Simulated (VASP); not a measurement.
Write the native input for VASP 6.6.1 that does the following.

| Property | Result |
| --- | --- |
| Task | single point |
| Functional | HSE06 |
| Potentials or basis | VASP PAW PBE potentials, release 64 (Cd, S) |
| Cutoff | 520 eV |
| k mesh | 6 × 6 × 6 |
| Occupations | gaussian, width 0.01 eV |
| Spin | no spin polarisation |
| Dipole correction | no |
| Grid for exact exchange (PRECFOCK) | Normal |
| Further INCAR settings | ALGO = Normal; EDIFF = 1e-06; NBANDS = 16 |
| Share of exact exchange | 0.25 |
| Screening parameter | 0.2079 1/Å |

Crystal: CdS.

```
Cd S
1.0
     0.00000    2.72678    2.72678
     2.72678    0.00000    2.72678
     2.72678    2.72678    0.00000
Cd S
1 1
Direct
  0.00000 0.00000 0.00000
  0.50000 0.50000 0.50000
```

The input as run:

POSCAR

```
CdS
1.0
    0.0000000000      2.7267765454      2.7267765454
    2.7267765454      0.0000000000      2.7267765454
    2.7267765454      2.7267765454      0.0000000000
Cd S
1 1
Direct
    0.0000000000      0.0000000000      0.0000000000
    0.5000000000      0.5000000000      0.5000000000
```

INCAR.step1

```
SYSTEM = CdS
PREC = Accurate
ENCUT = 520
EDIFF = 1E-5
ISMEAR = 0
SIGMA = 0.01
LREAL = .FALSE.
LASPH = .TRUE.
NELM = 60
ALGO = Normal
ISIF = 2
LWAVE = .TRUE.
LCHARG = .FALSE.
GGA = PE
NBANDS = 16
```

INCAR.step2

```
SYSTEM = CdS
PREC = Accurate
ENCUT = 520
EDIFF = 1E-6
ISMEAR = 0
SIGMA = 0.01
LREAL = .FALSE.
LASPH = .TRUE.
NELM = 60
ALGO = Normal
ISIF = 2
LWAVE = .FALSE.
LCHARG = .FALSE.
GGA = PE
LHFCALC = .TRUE.
HFSCREEN = 0.2079
PRECFOCK = Normal
ISTART = 1
NBANDS = 16
```

KPOINTS

```
regular mesh
0
G
  6 6 6
  0 0 0
```

Potentials or basis: VASP PAW PBE potentials, release 64 (Cd, S).

Launch:

```console
$ cat potpaw_PBE.64/Cd/POTCAR potpaw_PBE.64/S/POTCAR > POTCAR
$ cp INCAR.step1 INCAR
$ mpirun -np 1 vasp_std > vasp.out
$ cp INCAR.step2 INCAR
$ mpirun -np 1 vasp_std > vasp.out
```

It gave:

```json
{
  "Pressure": "0.4 GPa",
  "Band gap on the k mesh": "1.23 eV (least direct gap 2.75 eV)"
}
```

Caveat: the structure was generated, so it needn't be the stable form of CdS; the PAW data sets were made with another functional, which shifts forces and pressure a little.

Wall time 53 min on 1 thread of Intel(R) Xeon(R) Platinum 8488C (Sapphire Rapids), with other jobs on the host, peak memory 0.28 GiB.
